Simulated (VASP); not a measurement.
A run of VASP 6.6.1 is set up as follows.

INCAR

```
SYSTEM = Fe
PREC     = Accurate       ! precision mode
ENCUT    = 520            ! plane-wave cutoff, eV
EDIFF    = 1E-6           ! SCF threshold, eV
ISMEAR   = -1             ! smearing method
SIGMA    = 0.1            ! smearing width, eV
LREAL    = .False.        ! projectors in reciprocal space
LASPH    = .True.         ! aspherical terms in the spheres
NELM     = 80             ! most SCF steps
ALGO     = Normal         ! electronic algorithm
ISIF     = 2              ! what is computed and relaxed
LWAVE    = .False.        ! write WAVECAR
LCHARG   = .False.        ! write CHGCAR
GGA      = RP             ! functional
NBANDS   = 10             ! bands
```

The input KPOINTS:

```
regular mesh
0
Gamma
  17 17 17
  0 0 0
```

File POSCAR:

```
Fe
1.0
    0.0000000000      1.7830391310      1.7830391310
    1.7830391310      0.0000000000      1.7830391310
    1.7830391310      1.7830391310      0.0000000000
Fe
1
Direct
    0.0000000000      0.0000000000      0.0000000000
```

Potentials or basis: VASP PAW PBE potentials, release 64 (Fe).

Run with:

```sh
$ cat potpaw_PBE.64/Fe/POTCAR > POTCAR
$ mpirun -np 1 vasp_std > vasp.out
```

Problem. What does it give for the band gap on the k mesh?

Solution. Zero (band 4 reaches 6.89 eV, above the bottom of band 5 at 5.19 eV).

Problem. What does it give for the pressure?

Solution. -17.0 GPa.

Caveat: the PAW data sets were made with another functional, which shifts forces and pressure a little; the run has no spin polarisation. Spin polarisation is off, so any magnetic state and its effect on volume and gap are missing.

The RPBE single point behind this took 43 s on one MPI rank of AMD EPYC 7R13. The host was shared with other jobs, which can slow a run.
